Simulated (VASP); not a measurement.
# Sn2TeO (P6_3/mmc) in VASP: a series of runs, part 2 of 2

VASP 6.6.1. The steps go on from the part before.

## (3) Single point, PBE

This run uses another cell than the first one, of 24.29 Å³/atom.

The input, INCAR:

```
ALGO = Normal
EDIFF = 1E-7
ENCUT = 520
GGA = PE
ISIF = 2
ISMEAR = 0
LASPH = T
LCHARG = T
LELF = T
LREAL = F
LVHAR = T
LWAVE = F
NBANDS = 50
NELM = 100
PREC = Accurate
SIGMA = 0.1
```

The input, KPOINTS:

```
k-points
0
Gamma
  6 6 2
```

The input, POSCAR:

```
Sn2TeO
1.0
    3.9632396080      0.0000000000      0.0000000000
   -1.9816198040      3.4322661818      0.0000000000
    0.0000000000      0.0000000000     14.2845046403
Sn Te O
4 2 2
Direct
    0.6666666667      0.3333333333      0.3523203304
    0.3333333333      0.6666666667      0.6476796696
    0.3333333333      0.6666666667      0.8523203304
    0.6666666667      0.3333333333      0.1476796696
    0.0000000000      0.0000000000      0.0000000000
    0.0000000000      0.0000000000      0.5000000000
    0.6666666667      0.3333333333      0.7500000000
    0.3333333333      0.6666666667      0.2500000000
```

Potentials or basis: VASP PAW PBE potentials, release 64 (Sn_d, Te, O).

The run is started by

```bash
> cat potpaw_PBE.64/Sn_d/POTCAR potpaw_PBE.64/Te/POTCAR potpaw_PBE.64/O/POTCAR > POTCAR
> mpirun -np 1 vasp_std > vasp.out
```

OUTCAR:

```text
EDIFF = 1E-7
   ENCUT = 520
   GGA = PE
   ISIF = 2
   ISMEAR = 0
   LASPH = T
   LREAL = F
   NELM = 100
   PREC = Accurate

 ion  position               nearest neighbor table
   1  0.667  0.333  0.352-   8 2.72   8 2.72   8 2.72   4 2.92   6 3.11   6 3.11   6 3.11
   2  0.333  0.667  0.648-   7 2.72   7 2.72   7 2.72   3 2.92   6 3.11   6 3.11   6 3.11
   3  0.333  0.667  0.852-   7 2.72   7 2.72   7 2.72   2 2.92   5 3.11   5 3.11   5 3.11
   4  0.667  0.333  0.148-   8 2.72   8 2.72   8 2.72   1 2.92   5 3.11   5 3.11   5 3.11
   5  0.000  0.000  0.000-   3 3.11   4 3.11   3 3.11   4 3.11   4 3.11   3 3.11
   6  0.000  0.000  0.500-   1 3.11   2 3.11   2 3.11   1 3.11   1 3.11   2 3.11
[... 948 lines left out ...]
  external PRESSURE =       0.0253070 kB  Pullay stress =       0.0000000 kB

 VOLUME and BASIS-vectors are now :
 -----------------------------------------------------------------------------
  energy-cutoff  :      520.00
  volume of cell :      194.31
      direct lattice vectors                 reciprocal lattice vectors
     3.963239608  0.000000000  0.000000000     0.252318835  0.145676347  0.000000000
    -1.981619804  3.432266182  0.000000000     0.000000000  0.291352694  0.000000000
     0.000000000  0.000000000 14.284504640     0.000000000  0.000000000  0.070005928

 POSITION                                       TOTAL-FORCE (eV/Angst)
 -----------------------------------------------------------------------------------
      1.98162      1.14409      5.03272         0.000000     -0.000000     -0.007019
     -0.00000      2.28818      9.25178         0.000000      0.000000      0.007019
     -0.00000      2.28818     12.17497         0.000000      0.000000     -0.007019
      1.98162      1.14409      2.10953        -0.000000     -0.000000      0.007019
      0.00000      0.00000      0.00000         0.000000      0.000000      0.000000
      0.00000      0.00000      7.14225         0.000000      0.000000      0.000000
      1.98162      1.14409     10.71338        -0.000000     -0.000000      0.000000
     -0.00000      2.28818      3.57113        -0.000000      0.000000     -0.000000
 -----------------------------------------------------------------------------------
    total drift:                                0.000000     -0.000000      0.000000

  FREE ENERGIE OF THE ION-ELECTRON SYSTEM (eV)
  ---------------------------------------------------
  free  energy   TOTEN  =       -34.2859462300 eV

  energy  without entropy=      -34.2814353271  energy(sigma->0) =      -34.28369078
```

OSZICAR:

```text
N       E                     dE             d eps       ncg     rms          rms(c)
DAV:   1     0.910940855535E+03    0.91094E+03   -0.36742E+04  1498   0.213E+03
DAV:   2     0.135024847741E+03   -0.77592E+03   -0.74825E+03  1424   0.610E+02
[... 11 lines left out ...]
DAV:  14    -0.342859540327E+02   -0.52908E-05   -0.51149E-05  1634   0.327E-02    0.258E-02
DAV:  15    -0.342859454994E+02    0.85332E-05   -0.14927E-05  1714   0.190E-02    0.327E-03
DAV:  16    -0.342859465214E+02   -0.10220E-05   -0.73537E-06  1420   0.988E-03    0.677E-03
DAV:  17    -0.342859466849E+02   -0.16355E-06   -0.27139E-07  1364   0.248E-03    0.574E-03
DAV:  18    -0.342859461834E+02    0.50157E-06   -0.14300E-06  1542   0.570E-03    0.927E-04
DAV:  19    -0.342859462300E+02   -0.46670E-07   -0.34628E-07  1096   0.222E-03
   1 F= -.34285946E+02 E0= -.34283691E+02  d E =-.451090E-02
```

Run time: 7.3 min. Hardware: 1 thread of Intel Xeon 8259CL, shared host; peak memory 0.37 GiB.

What came out:

- Free energy: -34.2859 eV
- Pressure: 0.0 GPa
- Largest force: 0.007 eV/Å
- Band gap on the k mesh: zero (bands 40 and 41 overlap by 0.74 eV)

Forces in eV/Å, atoms in the order of the input:
```
Sn   0.000  0.000 -0.007
Sn   0.000  0.000  0.007
Sn   0.000  0.000 -0.007
Sn   0.000  0.000  0.007
Te   0.000  0.000  0.000
Te   0.000  0.000  0.000
O    0.000  0.000  0.000
O    0.000  0.000  0.000
```

Caveat: semilocal functionals underestimate gaps, and a narrow one can read as zero; spin-orbit coupling is left out, which moves the levels of the heavy elements.

## (4) Single point, PBE

This run uses another cell than the first one, of 24.29 Å³/atom.

The input, INCAR:

```
ALGO     = Normal         # electronic algorithm
EDIFF    = 1E-6           # SCF threshold, eV
ENCUT    = 520            # plane-wave cutoff, eV
GGA      = PE             # functional
ISIF     = 2              # what is computed and relaxed
ISMEAR   = 0              # smearing method
LASPH    = True           # aspherical terms in the spheres
LCHARG   = False          # write CHGCAR
LREAL    = False          # projectors in reciprocal space
LWAVE    = False          # write WAVECAR
NBANDS   = 50             # bands
NELM     = 80             # most SCF steps
PREC     = Accurate       # precision mode
SIGMA    = 0.1            # smearing width, eV
```

The input, KPOINTS:

```
k-points
0
Gamma
  12 12 4
```

The input, POSCAR:

```
Sn2TeO
1.0
    3.9599673928      0.0000000000      0.0000000000
   -1.9799836964      3.4294323603      0.0000000000
    0.0000000000      0.0000000000     14.3097160681
Sn Te O
4 2 2
Direct
    0.6666666667      0.3333333333      0.3524346240
    0.3333333333      0.6666666667      0.6475653760
    0.3333333333      0.6666666667      0.8524346240
    0.6666666667      0.3333333333      0.1475653760
    0.0000000000      0.0000000000      0.0000000000
    0.0000000000      0.0000000000      0.5000000000
    0.6666666667      0.3333333333      0.7500000000
    0.3333333333      0.6666666667      0.2500000000
```

The run is started by

```bash
> cat potpaw_PBE.64/Sn_d/POTCAR potpaw_PBE.64/Te/POTCAR potpaw_PBE.64/O/POTCAR > POTCAR
> mpirun -np 1 vasp_std > vasp.out
```

It took 23 min on 1 thread of Intel Xeon 8259CL, shared host; peak memory 0.61 GiB.

It converged, with:

```yaml
Free_energy: -34.2936 eV
Pressure: 0.0 GPa
Band_gap_on_the_k_mesh: zero (bands 40 and 41 overlap by 1.08 eV)
```

Levels at points of the mesh, in eV from the Fermi level:
```tsv
k point	band 37	band 38	band 39	band 40	band 41	band 42	band 43	band 44
(0.00, 0.00, 0.00)	-0.69	-0.66	-0.66	0.38	1.09	2.47	2.47	3.07
(0.50, 0.00, 0.00)	-2.08	-1.73	-1.37	-0.90	-0.37	0.76	0.92	1.94
(0.00, 0.00, 0.50)	-0.67	-0.67	-0.67	-0.67	2.23	2.23	2.68	2.68
(0.50, 0.00, 0.50)	-1.90	-1.90	-1.72	-1.72	0.61	0.61	1.48	1.48
```

Caveat: spin-orbit coupling is left out, which moves the levels of the heavy elements.

## (5) The runs side by side

| cell | k mesh | gap on the mesh (eV) | pressure (GPa) | largest force (eV/Å) |
| --- | --- | --- | --- | --- |
| a = 4.794, b = 4.794, c = 9.639 Å, angles 90.0, 90.0, 120.0°, 8 atoms, atomic positions A | 6 × 6 × 2 | none | 5.3 | 1.96 |
| a = 3.963, b = 3.963, c = 14.285 Å, angles 90.0, 90.0, 120.0°, 8 atoms, atomic positions B | 6 × 6 × 2 | none | 0.0 | 0.01 |
| a = 3.960, b = 3.960, c = 14.310 Å, angles 90.0, 90.0, 120.0°, 8 atoms, atomic positions C | 12 × 12 × 4 | none | 0.0 | - |

Alike in all rows: task single point; level PBE; potentials or basis VASP PAW PBE potentials, release 64 (Sn_d, Te, O); no spin polarisation; cutoff (eV) 520; smearing gaussian 0.1 eV.

Caveats: spin-orbit coupling is left out, which moves the levels of the heavy elements; the stress differs along the axes, from -3 to 10 GPa (at least some runs); forces of over 1 eV/Å act on the atoms, so gaps and moduli don't describe the material at rest (at least some runs); semilocal functionals underestimate gaps, and a narrow one can read as zero (at least some runs).

Absolute energies hang on the potentials; compare differences alone.
